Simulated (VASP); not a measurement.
# SnGeTe2 (P1) in VASP: single point with PBE

Aim: the single point of SnGeTe2 with PBE.

Everything below comes from runs of VASP 6.6.1. Logs are shortened: lines on timing, memory, paths and dates and some standing lists are left out, and cuts for length are marked.

### Step 1. The cell of the first run

The typed cell holds 8 atoms: a = 4.536 Å, b = 4.365 Å, c = 12.633 Å, α = 90.00°, β = 87.97°, γ = 90.00°.

### Step 2. Single point, PBE

The input, INCAR:

```
SYSTEM = SnGeTe2
PREC = Accurate
ENCUT = 520
EDIFF = 1E-6
ISMEAR = 0
SIGMA = 0.2
LREAL = .FALSE.
LASPH = .TRUE.
NELM = 100
ALGO = Normal
ISIF = 2
LWAVE = .FALSE.
LCHARG = .FALSE.
GGA = PE
NBANDS = 50
```

The input, KPOINTS:

```
regular mesh
0
G
  6 6 2
  0 0 0
```

The input, POSCAR:

```
SnGeTe2
1.0
    4.5356201248      0.0010589966      0.0789060972
   -0.0010909796      4.3651423593     -0.0008659027
    0.2272834114      0.0021590385     12.6304977509
Sn Ge Te
2 2 4
Direct
    0.5102131607      0.5002339727      0.2534306542
    0.5099946602      0.4997683656      0.7533837231
    0.0466489376     -0.0000932027      0.0121307931
    0.0461791443      0.0001410568      0.5121636898
   -0.0147558033      0.0000504470      0.2380435097
   -0.0150434558     -0.0001137867      0.7380508206
    0.4585823138      0.4998917389     -0.0036267546
    0.4581810424      0.5001214083      0.4964235640
```

Potentials or basis: VASP PAW PBE potentials, release 64 (Sn_d, Ge_d, Te).

The run is started by

```sh
$ cat potpaw_PBE.64/Sn_d/POTCAR potpaw_PBE.64/Ge_d/POTCAR potpaw_PBE.64/Te/POTCAR > POTCAR
$ mpirun -np 1 vasp_std > vasp.out
```

OUTCAR:

```text
SYSTEM = SnGeTe2
   PREC = Accurate
   ENCUT = 520
   EDIFF = 1E-6
   ISMEAR = 0
   LREAL = .FALSE.
   LASPH = .TRUE.
   NELM = 100
   ISIF = 2
   GGA = PE

 ion  position               nearest neighbor table
   1  0.510  0.500  0.253-   5 3.07   5 3.07   8 3.07   5 3.24   5 3.24   7 3.26
   2  0.510  0.500  0.753-   6 3.07   6 3.07   7 3.07   6 3.24   6 3.24   8 3.26
   3  0.047  1.000  0.012-   5 2.86   7 2.88   7 2.88
   4  0.046  0.000  0.512-   6 2.86   8 2.88   8 2.88
   5  0.985  0.000  0.238-   3 2.86   1 3.07   1 3.07   1 3.24   1 3.24
   6  0.985  1.000  0.738-   4 2.86   2 3.07   2 3.07   2 3.24   2 3.24
   7  0.459  0.500  0.996-   3 2.88   3 2.88   2 3.07   1 3.26
   8  0.458  0.500  0.496-   4 2.88   4 2.88   1 3.07   2 3.26

  LATTYP: Found a triclinic cell.
 ALAT       =    12.6325427308
 B/A-ratio  =     0.3590968704
 C/A-ratio  =     0.3455474226
 COS(alpha) =     0.0000198935
 COS(beta)  =     0.0000319213
 COS(gamma) =     0.0353807473

  Lattice vectors:

 A1 = (  -0.2272834114,  -0.0021590385, -12.6304977509)
 A2 = (  -4.5356201248,  -0.0010589966,  -0.0789060972)
 A3 = (  -0.0010909796,   4.3651423593,  -0.0008659027)

Analysis of symmetry for initial positions (statically):
=====================================================================
 Subroutine PRICEL returns:
 Original cell was already a primitive cell.

 Routine SETGRP: Setting up the symmetry group for a
 triclinic supercell.

 Subroutine GETGRP returns: Found  1 space group operations
 (whereof  1 operations were pure point group operations)
 out of a pool of  2 trial point group operations.

The static configuration has the point symmetry C_1 .

Analysis of symmetry for dynamics (positions and initial velocities):
=====================================================================
 Subroutine PRICEL returns:
 Original cell was already a primitive cell.

 Routine SETGRP: Setting up the symmetry group for a
 triclinic supercell.

 Subroutine GETGRP returns: Found  1 space group operations
 (whereof  1 operations were pure point group operations)
 out of a pool of  2 trial point group operations.

The dynamic configuration has the point symmetry C_1 .

 Subroutine INISYM returns: Found  1 space group operations
 (whereof  1 operations are pure point group operations),
 and found     1 'primitive' translations

----------------------------------------------------------------------------------------

                                     Primitive cell

  volume of cell :     249.9883

[... 108 lines left out ...]
   POTIM  = 0.5000    time-step for ionic-motion
   TEBEG  =    0.0;   TEEND  =   0.0 temperature during run
   PSTRESS=    0.0 pullay stress
   NELECT =      80.0000    total number of electrons
   NUPDOWN=      -1.0000    fix difference up-down
   EMIN   =  10.00;   EMAX   =-10.00  energy-range for DOS
   EFERMI =   0.00;   METHOD = LEGACY
   ISMEAR =     0;   SIGMA  =   0.20  broadening in eV -4-tet -1-fermi 0-gaus
   EFERMI_NEDOS =   21; number of points for ismear=-14 and -15
   IALGO  =     38    algorithm
   IMIX   =      4    mixing-type and parameters
     AMIX     =   0.40;   BMIX     =  1.00
     AMIX_MAG =   1.60;   BMIX_MAG =  1.00
  volume/ion in A,a.u.               =      31.25       210.88
  Fermi-wavevector in a.u.,A,eV,Ry     =   1.119777  2.116072 17.060359  1.253901
  Thomas-Fermi vector in A             =   2.256419
   LORBIT       =      0    0 simple, 1 ext, 2 COOP (PROOUT), +10 PAW based schemes
   GGA     = PE    functional components
   LHFCALC =     F    Hartree Fock is set to
   AEXX    =    0.0000 exact exchange contribution
   IVDW    =     0    specifies the selected vdW correction
   LEPSILON=     F    determine dielectric tensor
   LRPA    =     F    only Hartree local field effects (RPA)
 non-spin polarized calculation
 Gauss-broadening in eV      SIGMA  =   0.20
  energy-cutoff  :      520.00
  volume of cell :      249.99
 maximum number of plane-waves:      6762
 NGX is ok and might be reduce to    36
   NGX = 17   NGY = 17   NGZ = 47

 number of electron      80.0000005 magnetization

 Free energy of the ion-electron system (eV)
  ---------------------------------------------------
  ext. energy  EPLUGINS =         0.00000000
  ---------------------------------------------------
  free energy    TOTEN  =       -30.67650086 eV

  energy without entropy =      -30.67293757  energy(sigma->0) =      -30.67471922

 E-fermi :   5.8206     XC(G=0):  -9.2892

 val. band max:        5.7195850220   @ k =  -0.0000   0.5000   0.0000
 cond. band min:       5.8862854842   @ k =  -0.0000   0.5000   0.0000
 fundamental gap:      0.1667004622
 Fermi energy:         5.8205969247

 k-point     1 :       0.0000    0.0000    0.0000
  band No.  band energies     occupation
      1     -19.2525      2.00000
      2     -19.2520      2.00000
      3     -19.2518      2.00000
      4     -19.2513      2.00000
      5     -19.2433      2.00000
      6     -19.2428      2.00000
[... 1261 lines left out ...]
     49       8.1081      0.00000
     50       8.1089      0.00000

 [... further k-points ...]

------------------------ aborting loop because EDIFF is reached ----------------------------------------

  FORCE on cell =-STRESS in cart. coord.  units (eV):
  Direction    XX          YY          ZZ          XY          YZ          ZX
  --------------------------------------------------------------------------------------
  -------------------------------------------------------------------------------------
  Total        0.0302030     -0.0132921      0.1686506      0.0025177      0.0014023      0.0147737
  in kB        0.1935713     -0.0851894      1.0808838      0.0161361      0.0089874      0.0946851
  external PRESSURE =       0.3964219 kB  Pullay stress =       0.0000000 kB

 VOLUME and BASIS-vectors are now :
 -----------------------------------------------------------------------------
  energy-cutoff  :      520.00
  volume of cell :      249.99
      direct lattice vectors                 reciprocal lattice vectors
     4.535620125  0.001058997  0.078906097     0.220546049  0.000054334 -0.003968694
    -0.001090980  4.365142359 -0.000865903    -0.000052824  0.229087582 -0.000038209
     0.227283411  0.002159039 12.630497751    -0.001377814  0.000015366  0.079198234

 POSITION                                       TOTAL-FORCE (eV/Angst)
 -----------------------------------------------------------------------------------
      2.37119      2.18468      3.24078         0.000656     -0.001173     -0.003442
      2.48383      2.18373      9.55542         0.001144      0.000699     -0.002066
      0.21325      4.36481      0.15603        -0.009042      0.000205     -0.018871
      0.32586      0.00177      6.47253        -0.007448     -0.000707     -0.019870
      4.52280      0.00178      3.08435        -0.007023      0.000799      0.027557
      4.63404      4.36728      9.39880        -0.007011      0.000054      0.028163
      2.30587      2.18474     12.62044         0.014248     -0.000023     -0.004641
      2.19042      2.18466      6.30580         0.014476      0.000146     -0.006830
 -----------------------------------------------------------------------------------
    total drift:                                0.000396     -0.000014     -0.001313

  FREE ENERGIE OF THE ION-ELECTRON SYSTEM (eV)
  ---------------------------------------------------
  free  energy   TOTEN  =       -30.6765008590 eV

  energy  without entropy=      -30.6729375723  energy(sigma->0) =      -30.67471922
```

OSZICAR:

```text
N       E                     dE             d eps       ncg     rms          rms(c)
DAV:   1     0.798630363383E+03    0.79863E+03   -0.35118E+04  4818   0.254E+03
DAV:   2     0.127454116478E+03   -0.67118E+03   -0.64435E+03  4008   0.733E+02
DAV:   3    -0.192352588781E+02   -0.14669E+03   -0.14132E+03  4654   0.214E+02
DAV:   4    -0.304005393860E+02   -0.11165E+02   -0.10995E+02  4710   0.645E+01
DAV:   5    -0.307964970906E+02   -0.39596E+00   -0.39420E+00  5244   0.126E+01    0.868E+00
DAV:   6    -0.306706408034E+02    0.12586E+00   -0.34760E-01  5704   0.314E+00    0.581E+00
DAV:   7    -0.306853817814E+02   -0.14741E-01   -0.22577E-01  5302   0.179E+00    0.565E-01
DAV:   8    -0.306756686172E+02    0.97132E-02   -0.36644E-02  4600   0.104E+00    0.613E-01
DAV:   9    -0.306762577010E+02   -0.58908E-03   -0.38661E-03  5040   0.225E-01    0.260E-01
DAV:  10    -0.306764265733E+02   -0.16887E-03   -0.37976E-04  5286   0.921E-02    0.667E-02
DAV:  11    -0.306765028904E+02   -0.76317E-04   -0.20104E-04  5062   0.707E-02    0.543E-02
DAV:  12    -0.306765021491E+02    0.74132E-06   -0.18853E-05  4372   0.230E-02    0.266E-02
DAV:  13    -0.306765008419E+02    0.13072E-05   -0.51310E-06  3732   0.910E-03    0.360E-03
DAV:  14    -0.306765008590E+02   -0.17028E-07   -0.20587E-07  2464   0.307E-03
   1 F= -.30676501E+02 E0= -.30674719E+02  d E =-.356329E-02
```

stdout:

```text
POSCAR found type information on POSCAR SnGeTe
 POSCAR found :  3 types and       8 ions
 scaLAPACK will be used
 -----------------------------------------------------------------------------
|                                                                             |
|           W    W    AA    RRRRR   N    N  II  N    N   GGGG   !!!           |
|           W    W   A  A   R    R  NN   N  II  NN   N  G    G  !!!           |
[... 18 lines left out ...]
 -----------------------------------------------------------------------------

 LDA part: xc-table for (Slater+PW92), standard interpolation
 POSCAR, INCAR and KPOINTS ok, starting setup
 FFT: planning ... GRIDC
 FFT: planning ... GRID_SOFT
 FFT: planning ... GRID
 WAVECAR not read
 entering main loop
```

Run time: 6.8 min. Hardware: 1 thread of Intel Xeon (Emerald Rapids), shared host; peak memory 0.6 GiB.

What came out:

```yaml
Free_energy: -30.6765 eV
Pressure: 0.0 GPa
Largest_force: 0.029 eV/Å
Band_gap_on_the_k_mesh: 0.17 eV
```

Forces on the atoms (eV/Å):
```
Sn   0.001 -0.001 -0.003
Sn   0.001  0.001 -0.002
Ge  -0.009  0.000 -0.019
Ge  -0.007 -0.001 -0.020
Te  -0.007  0.001  0.028
Te  -0.007  0.000  0.028
Te   0.014  0.000 -0.005
Te   0.014  0.000 -0.007
```

Caveat: spin-orbit coupling is left out, which moves the levels of the heavy elements.
